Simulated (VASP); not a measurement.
Here is a VASP 6.6.1 calculation.

The input INCAR:

```
  PREC = Accurate
  ENCUT = 700
  EDIFF = 1E-6
  ISMEAR = 0
  SIGMA = 0.02
  LREAL = F
  LASPH = T
  NELM = 120
  ALGO = Normal
  ISIF = 2
  LWAVE = F
  LCHARG = F
  GGA = PS
  NBANDS = 22
  GGA_COMPAT = F
```

The input KPOINTS:

```
Automatic mesh
0
Gamma
  12 12 6
```

POSCAR

```
NiO2
1.0
    2.7845257550      0.0000000000      0.0000000000
   -1.3922628775      2.4114700413      0.0000000000
    0.0000000000      0.0000000000      4.8789139732
Ni O
1 2
Direct
    0.0000000000      0.0000000000      0.5000000000
    0.6666666667      0.3333333333      0.6912080179
    0.3333333333      0.6666666667      0.3087919821
```

Potentials or basis: VASP PAW PBE potentials, release 64 (Ni_sv_GW, O).

The run is started by

```console
$ cat potpaw_PBE.64/Ni_sv_GW/POTCAR potpaw_PBE.64/O/POTCAR > POTCAR
$ mpirun -np 1 vasp_std > vasp.out
```

**Question.** Estimate the pressure.

**Answer.** -0.1 GPa.

**Question.** What does it give for the largest force?

**Answer.** 0.041 eV/Å.

Forces on the atoms (eV/Å):
```
Ni   0.000  0.000  0.000
O    0.000  0.000  0.041
O    0.000  0.000 -0.041
```

Caveat: the PAW data sets were made with another functional, which shifts forces and pressure a little; the run has no spin polarisation. Spin polarisation is off, so any magnetic state and its effect on volume and gap are missing.

Time and hardware: the PBEsol single point behind this (3 atoms in its input) took 42 s (wall time) on one MPI rank of Intel Xeon 6975P-C (Granite Rapids). The host was shared, so the time is rough.
